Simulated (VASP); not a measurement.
# Ga18HN18 in VASP: single point with LDA

Aim: the single point of Ga18HN18 with LDA.

Everything below comes from runs of VASP 6.6.1. Logs are shortened: lines on timing, memory, paths and dates and some standing lists are left out, and cuts for length are marked.

## 1. The cell of the first run

The cell holds a slab with vacuum, 74 atoms: a = 9.567 Å, b = 10.370 Å, c = 21.944 Å, α = 90.00°, β = 90.00°, γ = 90.00°.

## 2. Single point, LDA

File INCAR:

```
PREC = Accurate
ENCUT = 520
EDIFF = 1E-6
ISMEAR = 0
SIGMA = 0.03
LREAL = Auto
LASPH = T
NELM = 120
ALGO = Normal
ISIF = 2
LWAVE = F
LCHARG = F
GGA = CA
NBANDS = 368
GGA_COMPAT = F
NELMDL = -8
```

File KPOINTS:

```
regular mesh
0
Gamma
  1 1 1
```

File POSCAR:

```
Ga18HN18
1.0
    9.5670000000      0.0000000000      0.0000000000
    0.0000000000     10.3700000000      0.0000000000
    0.0000000000      0.0000000000     21.9440950296
Ga N H
36 36 2
Direct
    0.1666666700      0.0000000000      0.1139258600
    0.0000000000      0.2500000000      0.1558772400
   -0.0002070800      0.0056182700      0.2414826900
    0.1664370600      0.2579940400      0.2809663300
    0.1631307900      0.0029733600      0.3679801600
    0.0003320500      0.2714393700      0.3969656400
    0.1666666700      0.5000000000      0.1139258600
    0.0000000000      0.7500000000      0.1558772400
   -0.0001110600      0.5071877400      0.2414343500
    0.1690400900      0.7552824900      0.2830180600
    0.1660938200      0.5073449600      0.3708032600
    0.0016001300      0.7697977900      0.3970644100
    0.5000000000      0.0000000000      0.1139258600
    0.3333333300      0.2500000000      0.1558772400
    0.3333331500      0.0067105800      0.2407326500
    0.5002306500      0.2579808800      0.2809661100
    0.5035636800      0.0029726700      0.3679886800
    0.3333397700      0.2731376100      0.3955495900
    0.5000000000      0.5000000000      0.1139258600
    0.3333333300      0.7500000000      0.1558772400
    0.3333341400      0.5066446800      0.2414041200
    0.4976309700      0.7552951600      0.2830131500
    0.5005629200      0.5073444100      0.3707880800
    0.3333455200      0.7509482000      0.4165450600
    0.8333333300      0.0000000000      0.1139258600
    0.6666666700      0.2500000000      0.1558772400
    0.6668789300      0.0056230000      0.2414772800
    0.8333379400      0.2571499100      0.2812408600
    0.8333295300      0.0038580500      0.3717448100
    0.6663406700      0.2715128700      0.3969695600
    0.8333333300      0.5000000000      0.1139258600
    0.6666666700      0.7500000000      0.1558772400
    0.6667827700      0.5071856000      0.2414356800
    0.8333337400      0.7566000000      0.2813243700
    0.8333543700      0.5045330500      0.3710468200
    0.6650852400      0.7697351900      0.3970574600
    0.1666666700      0.1885000000      0.1139258600
    0.0000000000      0.4385000000      0.1558772400
    0.0000741800      0.1928369900      0.2427398200
    0.1664562700      0.4450824400      0.2819854000
    0.1670437500      0.1907617000      0.3685894400
    0.0003166300      0.4453892500      0.4080971600
    0.1666666700      0.6885000000      0.1139258600
    0.0000000000      0.9385000000      0.1558772400
    0.0008515000      0.6942298200      0.2429095800
    0.1679262200      0.9439547800      0.2819716200
    0.1696528700      0.6948619700      0.3687242300
    0.0009570500      0.9448318500      0.4086931200
    0.5000000000      0.1885000000      0.1139258600
    0.3333333300      0.4385000000      0.1558772400
    0.3333334700      0.1935924000      0.2427005900
    0.5002149500      0.4450741100      0.2819810200
    0.4996544500      0.1907782100      0.3685991500
    0.3333377800      0.4461658500      0.4070763300
    0.5000000000      0.6885000000      0.1139258600
    0.3333333300      0.9385000000      0.1558772400
    0.3333349500      0.6933289100      0.2421976500
    0.4987461800      0.9439676200      0.2819724600
    0.4970158800      0.6948540400      0.3687145400
    0.3333454600      0.9419324900      0.4069177200
    0.8333333300      0.1885000000      0.1139258600
    0.6666666700      0.4385000000      0.1558772400
    0.6665972100      0.1928392300      0.2427388100
    0.8333343100      0.4446624100      0.2820379700
    0.8333155100      0.1916938000      0.3687807300
    0.6663584700      0.4454701300      0.4081083200
    0.8333333300      0.6885000000      0.1139258600
    0.6666666700      0.9385000000      0.1558772400
    0.6658165400      0.6942290900      0.2429095800
    0.8333346800      0.9445088100      0.2826115000
    0.8333558500      0.6922581900      0.3688595300
    0.6657204800      0.9447645000      0.4086826300
    0.3332853800      0.7136798900      0.4854165800
    0.3333375600      0.9767605600      0.4506284200
```

Potentials or basis: VASP PAW LDA potentials, release 64 (Ga_d, N, H).

Launch:

```sh
cat potpaw_LDA.64/Ga_d/POTCAR potpaw_LDA.64/N/POTCAR potpaw_LDA.64/H/POTCAR > POTCAR
mpirun -np 1 vasp_gam > vasp.out
```

OUTCAR:

```text
PREC = Accurate
   ENCUT = 520
   EDIFF = 1E-6
   ISMEAR = 0
   LREAL = Auto
   LASPH = T
   NELM = 120
   ISIF = 2
   GGA = CA
   NELMDL = -8

 ion  position               nearest neighbor table
   1  0.167  0.000  0.114-  56 1.95  44 1.95  37 1.95
   2  0.000  0.250  0.156-  37 1.95  61 1.95  38 1.95  39 2.00
   3  1.000  0.006  0.241-  70 1.94  39 1.94  46 1.95  44 2.00
   4  0.166  0.258  0.281-  39 1.92  51 1.92  40 1.94  41 2.05
   5  0.163  0.003  0.368-  48 1.89  60 1.94  41 1.95  46 1.98
   6  0.000  0.271  0.397-  42 1.82  65 1.90  41 1.91
   7  0.167  0.500  0.114-  50 1.95  38 1.95  43 1.95
   8  0.000  0.750  0.156-  43 1.95  67 1.95  44 1.95  45 2.00
   9  1.000  0.507  0.241-  40 1.94  64 1.94  45 1.94  38 2.01
  10  0.169  0.755  0.283-  57 1.92  45 1.94  46 1.96  47 1.98
  11  0.166  0.507  0.371-  54 1.90  42 1.90  47 1.95  40 2.05
  12  0.002  0.770  0.397-  48 1.83  47 1.89  71 1.90
  13  0.500  0.000  0.114-  56 1.95  68 1.95  49 1.95
  14  0.333  0.250  0.156-  37 1.95  49 1.95  50 1.95  51 1.99
  15  0.333  0.007  0.241-  46 1.94  58 1.94  51 1.94  56 1.99
  16  0.500  0.258  0.281-  63 1.92  51 1.92  52 1.94  53 2.05
  17  0.504  0.003  0.368-  72 1.89  60 1.94  53 1.95  58 1.98
[... 40 lines left out ...]
  58  0.499  0.944  0.282-  15 1.94  27 1.95  22 1.96  17 1.98
  59  0.497  0.695  0.369-  36 1.89  23 1.95  24 1.97  22 1.98
  60  0.333  0.942  0.407-  74 1.02  17 1.94   5 1.94  24 1.99
  61  0.833  0.188  0.114-  26 1.95   2 1.95  25 1.95
  62  0.667  0.438  0.156-  31 1.95  19 1.95  26 1.95  33 2.01
  63  0.667  0.193  0.243-  16 1.92  28 1.92  27 1.94  26 2.00
  64  0.833  0.445  0.282-  33 1.94   9 1.94  28 1.94  35 2.05
  65  0.833  0.192  0.369-   6 1.90  30 1.90  29 1.95  28 2.04
  66  0.666  0.445  0.408-  30 1.82  35 1.89  23 1.90
  67  0.833  0.688  0.114-  32 1.95   8 1.95  31 1.95
  68  0.667  0.938  0.156-  25 1.95  13 1.95  32 1.95  27 2.00
  69  0.666  0.694  0.243-  34 1.92  33 1.94  22 1.94  32 2.00
  70  0.833  0.945  0.283-   3 1.94  27 1.94  34 1.95  29 2.05
  71  0.833  0.692  0.369-  36 1.90  12 1.90  35 1.95  34 2.03
  72  0.666  0.945  0.409-  36 1.83  17 1.89  29 1.90
  73  0.333  0.714  0.485-  24 1.56
  74  0.333  0.977  0.451-  60 1.02

  LATTYP: Found a simple orthorhombic cell.
 ALAT       =     9.5670000000
 B/A-ratio  =     1.0839343577
 C/A-ratio  =     2.2937279220

  Lattice vectors:

 A1 = (   9.5670000000,   0.0000000000,   0.0000000000)
 A2 = (   0.0000000000,  10.3700000000,   0.0000000000)
 A3 = (   0.0000000000,   0.0000000000,  21.9440950296)

Analysis of symmetry for initial positions (statically):
=====================================================================
 Subroutine PRICEL returns:
 Original cell was already a primitive cell.

 Routine SETGRP: Setting up the symmetry group for a
 simple orthorhombic supercell.

 Subroutine GETGRP returns: Found  1 space group operations
 (whereof  1 operations were pure point group operations)
 out of a pool of  8 trial point group operations.

The static configuration has the point symmetry C_1 .

Analysis of symmetry for dynamics (positions and initial velocities):
=====================================================================
 Subroutine PRICEL returns:
 Original cell was already a primitive cell.

 Routine SETGRP: Setting up the symmetry group for a
 simple orthorhombic supercell.

 Subroutine GETGRP returns: Found  1 space group operations
 (whereof  1 operations were pure point group operations)
 out of a pool of  8 trial point group operations.
[... 175 lines left out ...]

 KPOINTS: regular mesh

Automatic generation of k-mesh.
 Grid dimensions read from file:
 generate k-points for:    1    1    1

 Generating k-lattice:

  Cartesian coordinates                     Fractional coordinates (reciprocal lattice)
     0.104525975  0.000000000  0.000000000     1.000000000  0.000000000  0.000000000
     0.000000000  0.096432015  0.000000000     0.000000000  1.000000000  0.000000000
     0.000000000  0.000000000  0.045570346     0.000000000  0.000000000  1.000000000

  Length of vectors
     0.104525975  0.096432015  0.045570346

  Shift w.r.t. Gamma in fractional coordinates (k-lattice)
     0.000000000  0.000000000  0.000000000

 Subroutine IBZKPT returns following result:
 ===========================================

 Found      1 irreducible k-points:

 Following reciprocal coordinates:
            Coordinates               Weight
  0.000000  0.000000  0.000000      1.000000
   k-points           NKPTS =      1   k-points in BZ     NKDIM =      1   number of bands    NBANDS=    368
   number of dos      NEDOS =    301   number of ions     NIONS =     74
   total plane-waves  NPLWV = 967680
   dimension x,y,z NGX =    72 NGY =   80 NGZ =  168
   dimension x,y,z NGXF=   144 NGYF=  160 NGZF=  336
   ions per type =              36  36   2
   NGX,Y,Z   is equivalent  to a cutoff of  12.51, 12.83, 12.73 a.u.
   NGXF,Y,Z  is equivalent  to a cutoff of  25.02, 25.65, 25.45 a.u.
 SYSTEM =  unknown system
   PREC   = accura    normal or accurate (medium, high low for compatibility)
   ISTART =      0    job   : 0-new  1-cont  2-samecut
   ICHARG =      2    charge: 1-file 2-atom 10-const
   ISPIN  =      1    spin polarized calculation?
   LNONCOLLINEAR =      F non collinear calculations
   LSORBIT =      F    spin-orbit coupling
   LASPH  =      T    aspherical Exc in radial PAW
   ENCUT  =  520.0 eV  38.22 Ry    6.18 a.u.  17.79 19.28 40.80*2*pi/ulx,y,z
   NELM   =    120;   NELMIN=  2; NELMDL= -8     # of ELM steps
   EDIFF  = 0.1E-05   stopping-criterion for ELM
   LREAL  =      T    real-space projection
   EDIFFG = 0.1E-04   stopping-criterion for IOM
   NSW    =      0    number of steps for IOM
   IBRION =     -1    ionic relax: 0-MD 1-quasi-New 2-CG
   NFREE  =      0    steps in history (QN), initial steepest desc. (CG)
   ISIF   =      2    stress and relaxation
   ISYM   =      2    0-nonsym 1-usesym 2-fastsym
   POTIM  = 0.5000    time-step for ionic-motion
   TEBEG  =    0.0;   TEEND  =   0.0 temperature during run
   PSTRESS=    0.0 pullay stress
   NELECT =     650.0000    total number of electrons
   NUPDOWN=      -1.0000    fix difference up-down
   EMIN   =  10.00;   EMAX   =-10.00  energy-range for DOS
   EFERMI =   0.00;   METHOD = LEGACY
   ISMEAR =     0;   SIGMA  =   0.03  broadening in eV -4-tet -1-fermi 0-gaus
   EFERMI_NEDOS =   21; number of points for ismear=-14 and -15
   IALGO  =     38    algorithm
   IMIX   =      4    mixing-type and parameters
     AMIX     =   0.40;   BMIX     =  1.00
     AMIX_MAG =   1.60;   BMIX_MAG =  1.00
  volume/ion in A,a.u.               =      29.42       198.53
  Fermi-wavevector in a.u.,A,eV,Ry     =   1.094179  2.067699 16.289284  1.197229
  Thomas-Fermi vector in A             =   2.230479
   LORBIT       =      0    0 simple, 1 ext, 2 COOP (PROOUT), +10 PAW based schemes
   GGA     = CA    functional components
   LHFCALC =     F    Hartree Fock is set to
   AEXX    =    0.0000 exact exchange contribution
   IVDW    =     0    specifies the selected vdW correction
   LEPSILON=     F    determine dielectric tensor
   LRPA    =     F    only Hartree local field effects (RPA)
 non-spin polarized calculation
 Gauss-broadening in eV      SIGMA  =   0.03
  energy-cutoff  :      520.00
  volume of cell :     2177.07
 maximum number of plane-waves:     29305
 NGX is ok and might be reduce to    70
   NGX = 35   NGY = 39   NGZ = 81

 number of electron     650.0000017 magnetization

 Free energy of the ion-electron system (eV)
  ---------------------------------------------------
  ext. energy  EPLUGINS =         0.00000000
  ---------------------------------------------------
  free energy    TOTEN  =      -481.68018008 eV

  energy without entropy =     -481.68018008  energy(sigma->0) =     -481.68018008

 E-fermi :  -1.0808     XC(G=0):  -5.3382

 val. band max:       -1.2756344100   @ k =   0.0000   0.0000   0.0000
 cond. band min:      -0.5442896793   @ k =   0.0000   0.0000   0.0000
 fundamental gap:      0.7313447307
 Fermi energy:        -1.0808343770

 k-point     1 :       0.0000    0.0000    0.0000
  band No.  band energies     occupation
      1     -17.5504      2.00000
      2     -17.2226      2.00000
      3     -17.1978      2.00000
      4     -17.1528      2.00000
      5     -17.1431      2.00000
      6     -17.0768      2.00000
[... 329 lines left out ...]
    336       1.5711      0.00000
    337       2.3175      0.00000
 [bands above 337 left out]

------------------------ aborting loop because EDIFF is reached ----------------------------------------

  FORCE on cell =-STRESS in cart. coord.  units (eV):
  Direction    XX          YY          ZZ          XY          YZ          ZX
  --------------------------------------------------------------------------------------
  -------------------------------------------------------------------------------------
  Total      -19.0336756    -45.0726308    -41.3873598      0.0002268     -7.4642571     -0.0019018
  in kB      -14.0075132    -33.1704440    -30.4583308      0.0001669     -5.4931944     -0.0013996
  external PRESSURE =     -25.8787626 kB  Pullay stress =       0.0000000 kB

 VOLUME and BASIS-vectors are now :
 -----------------------------------------------------------------------------
  energy-cutoff  :      520.00
  volume of cell :     2177.07
      direct lattice vectors                 reciprocal lattice vectors
     9.567000000  0.000000000  0.000000000     0.104525975  0.000000000  0.000000000
     0.000000000 10.370000000  0.000000000     0.000000000  0.096432015  0.000000000
     0.000000000  0.000000000 21.944095030     0.000000000  0.000000000  0.045570346

 POSITION                                       TOTAL-FORCE (eV/Angst)
 -----------------------------------------------------------------------------------
      1.59450      0.00000      2.50000        -0.014790      2.020448      1.944884
      0.00000      2.59250      3.42058        -0.000467     -0.925716     -1.280581
      9.56502      0.05826      5.29912         0.004136      0.009732      0.000326
      1.59230      2.67540      6.16555         0.003962      0.001599     -0.007735
      1.56067      0.03083      8.07499         0.000655     -0.019202      0.044436
      0.00318      2.81483      8.71105        -0.006073      0.152510     -0.270624
[... 66 lines left out ...]
      3.18854      7.40086     10.65203         0.000710      0.018297     -0.177332
      3.18904     10.12901      9.88863        -0.000061      0.045436      0.187116
 -----------------------------------------------------------------------------------
    total drift:                               -0.000450     -0.014635      0.004726

  FREE ENERGIE OF THE ION-ELECTRON SYSTEM (eV)
  ---------------------------------------------------
  free  energy   TOTEN  =      -481.6801800845 eV

  energy  without entropy=     -481.6801800845  energy(sigma->0) =     -481.68018008
```

It took 70 min on 1 thread of Intel Xeon 8259CL, shared host; peak memory 1.3 GiB.

What came out:

- Free energy: -481.6802 eV
- Largest force: 2.828 eV/Å
- Band gap on the k mesh: 0.73 eV

Forces in eV/Å, atoms in the order of the input:
```
Ga  -0.015  2.020  1.945
Ga   0.000 -0.926 -1.281
Ga   0.004  0.010  0.000
Ga   0.004  0.002 -0.008
Ga   0.001 -0.019  0.044
Ga  -0.006  0.153 -0.271
Ga   0.002  2.034  1.936
Ga   0.040 -0.972 -1.195
Ga   0.004  0.005  0.006
Ga   0.002  0.006  0.011
Ga   0.014 -0.003  0.086
Ga   0.019  0.147 -0.281
Ga   0.015  2.021  1.945
Ga   0.000 -0.889 -1.319
Ga   0.000 -0.005  0.011
Ga  -0.003  0.002 -0.007
Ga   0.000 -0.018  0.043
Ga   0.000  0.153 -0.269
Ga  -0.002  2.034  1.936
Ga   0.000 -0.988 -1.235
Ga   0.000  0.014  0.000
Ga  -0.002  0.007  0.012
Ga  -0.012 -0.003  0.088
Ga  -0.001  0.114 -0.300
Ga   0.000  2.023  1.976
Ga   0.001 -0.925 -1.281
Ga  -0.004  0.009  0.001
Ga  -0.001  0.002 -0.002
Ga  -0.001 -0.001  0.071
Ga   0.005  0.151 -0.270
Ga   0.000  2.017  1.920
Ga  -0.040 -0.972 -1.195
Ga  -0.004  0.005  0.006
Ga   0.000  0.011  0.002
Ga  -0.001 -0.007  0.081
Ga  -0.019  0.149 -0.281
N    0.003 -0.770  0.865
N   -0.003 -0.309 -0.776
N    0.000  0.003  0.002
N    0.001 -0.030 -0.041
N   -0.002  0.088 -0.036
N   -0.003 -0.212 -0.513
N   -0.011 -0.747  0.845
N    0.003 -0.297 -0.758
N   -0.014 -0.022 -0.001
N   -0.012 -0.005 -0.010
N   -0.073  0.009 -0.006
N   -0.002 -0.211 -0.522
N   -0.003 -0.770  0.865
N    0.000 -0.328 -0.800
N    0.000 -0.003 -0.004
N   -0.001 -0.031 -0.040
N    0.001  0.087 -0.037
N    0.000 -0.199 -0.492
N    0.011 -0.747  0.845
N    0.000 -0.293 -0.821
N    0.000 -0.017  0.010
N    0.012 -0.005 -0.010
N    0.072  0.009 -0.005
N   -0.001 -0.160 -0.524
N    0.000 -0.773  0.856
N    0.003 -0.309 -0.776
N    0.000  0.003  0.002
N    0.000 -0.026 -0.038
N    0.001  0.081 -0.027
N    0.003 -0.215 -0.514
N    0.000 -0.737  0.873
N   -0.002 -0.297 -0.758
N    0.014 -0.022 -0.001
N    0.000 -0.030 -0.039
N    0.001  0.074 -0.032
N    0.003 -0.209 -0.521
H    0.001  0.018 -0.177
H    0.000  0.045  0.187
```

Levels at points of the mesh, in eV from the valence-band top:
```tsv
k point	band 322	band 323	band 324	band 325	band 326	band 327	band 328	band 329
(0.00, 0.00, 0.00)	-0.24	-0.24	-0.23	0.00	0.73	1.42	1.75	1.75
```

Caveat: the k points lie up to 0.66 Å⁻¹ apart.
